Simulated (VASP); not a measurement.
A run of VASP 6.6.1:

File INCAR:

```
SYSTEM = In3GaCu
  PREC = Accurate
  ENCUT = 600
  EDIFF = 1E-6
  ISMEAR = 0
  SIGMA = 0.1
  LREAL = .False.
  LASPH = .True.
  NELM = 120
  ALGO = Normal
  ISIF = 2
  LWAVE = .False.
  LCHARG = .False.
  GGA = PE
  NBANDS = 40
  GGA_COMPAT = .False.
```

File KPOINTS:

```
regular mesh
0
Gamma
  8 8 8
  0 0 0
```

Contents of POSCAR:

```
In3GaCu
1.0
    5.0620210695      0.0000000000      0.0000000000
    0.0000000000      5.0620210695      0.0000000000
    0.0000000000      0.0000000000      5.1175505890
In Ga Cu
3 1 1
Direct
    0.5000000000      0.5000000000      0.9556640727
    0.0000000000      0.5000000000      0.5049610913
    0.5000000000      0.0000000000      0.5049610913
    0.0000000000      0.0000000000      0.0461869641
    0.5000000000      0.5000000000      0.4482267807
```

Potentials or basis: VASP PAW PBE potentials, release 64 (In_d, Ga_d, Cu).

Run with:

```sh
$ cat potpaw_PBE.64/In_d/POTCAR potpaw_PBE.64/Ga_d/POTCAR potpaw_PBE.64/Cu/POTCAR > POTCAR
$ mpirun -np 1 vasp_std > vasp.out
```

Hardware: 1 thread of Intel Xeon 8259CL, on a shared host.

How long does it take, and how much memory?

It took 13 min on 1 thread of Intel Xeon 8259CL, with other jobs on the host, peak memory 0.57 GiB. Counts: scf iterations 17, k points 75.
